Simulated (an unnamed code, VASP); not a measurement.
**Li2SnHgTe4: VASP beside the unnamed code**

Contents of INCAR:

```
SYSTEM = Li2SnHgTe4
  PREC = Accurate
  ENCUT = 520
  EDIFF = 1E-6
  ISMEAR = 0
  SIGMA = 0.01
  LREAL = .False.
  LASPH = .True.
  NELM = 100
  ALGO = Normal
  ISIF = 2
  LWAVE = .False.
  LCHARG = .True.
  GGA = PE
  LELF = .True.
  LVHAR = .True.
  NBANDS = 38
```

KPOINTS

```
regular mesh
0
Gamma
  6 6 6
  0 0 0
```

The input POSCAR:

```
Li2SnHgTe4
1.0
   -3.1726262042      3.1726262042      6.2950627870
    3.1726262042     -3.1726262042      6.2950627870
    3.1726262042      3.1726262042     -6.2950627870
Li Hg Sn Te
2 1 1 4
Direct
    0.7500000000      0.2500000000      0.5000000000
    0.2500000000      0.7500000000      0.5000000000
    0.0000000000      0.0000000000      0.0000000000
    0.5000000000      0.5000000000      0.0000000000
    0.8760082171      0.8760082171      0.4876684368
    0.1239917829      0.6116602197      0.0000000000
    0.6116602197      0.1239917829      0.0000000000
    0.3883397803      0.3883397803      0.5123315632
```

Input for the unnamed code:

```yaml
crystal:
  lattice:
    - [-3.1726262042, 3.1726262042, 6.295062787]
    - [3.1726262042, -3.1726262042, 6.295062787]
    - [3.1726262042, 3.1726262042, -6.295062787]
  atoms:
    - { symbol: Li, position: [0.75, 0.25, 0.5] }
    - { symbol: Li, position: [0.25, 0.75, 0.5] }
    - { symbol: Hg, position: [0.0, 0.0, 0.0] }
    - { symbol: Sn, position: [0.5, 0.5, 0.0] }
    - { symbol: Te, position: [0.8760082171, 0.8760082171, 0.4876684368] }
    - { symbol: Te, position: [0.1239917829, 0.6116602197, 0.0] }
    - { symbol: Te, position: [0.6116602197, 0.1239917829, 0.0] }
    - { symbol: Te, position: [0.3883397803, 0.3883397803, 0.5123315632] }
kpoints:
  mp_grid: { grid: [6, 6, 6] }
hamiltonian:
  xc: pbe
scf:
  occupations: { method: fixed }
  n_extra_bands: 6
output:
  forces: true
  stress: true
  eigenvalues: true
```

Alike in both runs: task single point; functional PBE; k mesh 6 × 6 × 6; no spin polarisation.

|  | VASP | unnamed code |
| --- | --- | --- |
| version | VASP 6.6.1 | unnamed code |
| potentials or method | VASP PAW PBE potentials, release 64 (Li_sv, Hg, Sn_d, Te) | plane waves, PAW |
| plane-wave cutoff (eV) | 520 | 420 |
| occupations | gaussian, width 0.01 eV | fixed |
| valence electrons in the cell | 56 | 104 |

The unnamed code gave:

```
gap on the k mesh at the Fermi level (eV) : 0.61
rms of the force components (eV/Å)        : 0.115
```

Task: Estimate VASP's values.

Result: gap on the k mesh at the Fermi level (eV): 0.60; rms of the force components (eV/Å): 0.118.

Atom by atom the forces differ by 0.004 eV/Å (rms over components). VASP's potentials hold 56 valence electrons a cell and the unnamed code's 104, so a difference there can come from the potentials and not from the codes.

Neither program's run includes spin-orbit coupling. Noted on VASP's run: the cutoff is under 1.25 times that of the potentials, so the pressure is a little rough.

Run times:

|  | VASP | unnamed code |
| --- | --- | --- |
| wall time | not given | 22 s |
| run on | 1 core | 2 threads |
| processor | AMD EPYC 9R14 (Zen 4) | Arm Neoverse V2 |
| launch command | `mpirun -np 1 vasp_std > vasp.out` | `dft run input.yaml --threads 2 --pin off --max-ram 3686MiB --backend cpu --events-out ev --progress --plain --runs-dir out` |

Each run was timed once on a shared host, so it is rough. A time includes anything else that the run computed. The unnamed code was a development build. These times show the scale of the cost.
